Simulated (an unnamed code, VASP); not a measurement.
# CdF2: VASP beside the unnamed code

INCAR

```
  PREC = Accurate
  ENCUT = 520
  EDIFF = 1E-6
  ISMEAR = 0
  SIGMA = 0.1
  LREAL = False
  LASPH = True
  NELM = 100
  ALGO = Normal
  ISIF = 2
  LWAVE = False
  LCHARG = False
  GGA = PE
  NBANDS = 35
```

KPOINTS

```
Automatic mesh
0
Gamma
  6 6 2
```

The input POSCAR:

```
CdF2
1.0
    3.3504822141      0.0000000000      0.0000000000
   -1.6752411070      2.9016027123      0.0000000000
    0.0000000000      0.0000000000     10.1361882717
Cd F
2 4
Direct
    0.3333333333      0.6666666667      0.2500000000
    0.6666666667      0.3333333333      0.7500000000
    0.3333333333      0.6666666667      0.6270444664
    0.6666666667      0.3333333333      0.1270444664
    0.3333333333      0.6666666667      0.8729555336
    0.6666666667      0.3333333333      0.3729555336
```

Input for the unnamed code:

```yaml
crystal:
  lattice:
    - [3.3504822141, 0.0, 0.0]
    - [-1.675241107, 2.9016027123, 0.0]
    - [0.0, 0.0, 10.1361882717]
  atoms:
    - { symbol: Cd, position: [0.3333333333, 0.6666666667, 0.25] }
    - { symbol: Cd, position: [0.6666666667, 0.3333333333, 0.75] }
    - { symbol: F, position: [0.3333333333, 0.6666666667, 0.6270444664] }
    - { symbol: F, position: [0.6666666667, 0.3333333333, 0.1270444664] }
    - { symbol: F, position: [0.3333333333, 0.6666666667, 0.8729555336] }
    - { symbol: F, position: [0.6666666667, 0.3333333333, 0.3729555336] }
basis:
  ecutwfc: 420
kpoints:
  mp_grid: { grid: [6, 6, 2] }
hamiltonian:
  xc: pbe
scf:
  occupations: { method: gaussian, width: 0.1 }
output:
  forces: true
  stress: true
  eigenvalues: true
```

Alike in both runs: task single point; functional PBE; k mesh 6 × 6 × 2; occupations gaussian, width 0.1 eV; no spin polarisation.

|  | VASP | unnamed code |
| --- | --- | --- |
| version | VASP 6.6.1 | unnamed code |
| potentials or method | VASP PAW PBE potentials, release 64 (Cd, F) | scalar-relativistic, plane waves, PAW |
| plane-wave cutoff (eV) | 520 | 420 |
| valence electrons in the cell | 52 | 68 |

The unnamed code gave:

| Property | Result |
| --- | --- |
| gap on the k mesh at the Fermi level (eV) | 2.46 |
| least direct gap on the mesh (eV) | 2.65 |
| pressure (GPa) | 0.0 |
| traceless stress, the component that is largest in VASP (GPa) | 0.02 |
| rms of the force components (eV/Å) | 0.002 |

What did VASP give for the same quantities?

gap on the k mesh at the Fermi level (eV): 2.43; least direct gap on the mesh (eV): 2.62; pressure (GPa): 0.6; traceless stress, the component that is largest in VASP (GPa): -0.23; rms of the force components (eV/Å): 0.036.

Atom by atom the forces differ by 0.038 eV/Å (rms over components). The functional is the same, so the differences come from potentials, cutoffs and numerics. VASP's potentials hold 52 valence electrons a cell and the unnamed code's 68, so a difference there can come from the potentials and not from the codes.

How long it took:

- unnamed code: 2.4 s of wall time on 1 thread of an Arm Neoverse V2, started by `dft run input.yaml --threads 1 --pin off --max-ram 2560MiB --backend cpu --events-out ev --progress --plain --runs-dir out`.

Each run was timed once on a shared host, so it is rough. A run may also have computed things that aren't shown. The unnamed code was a development build.
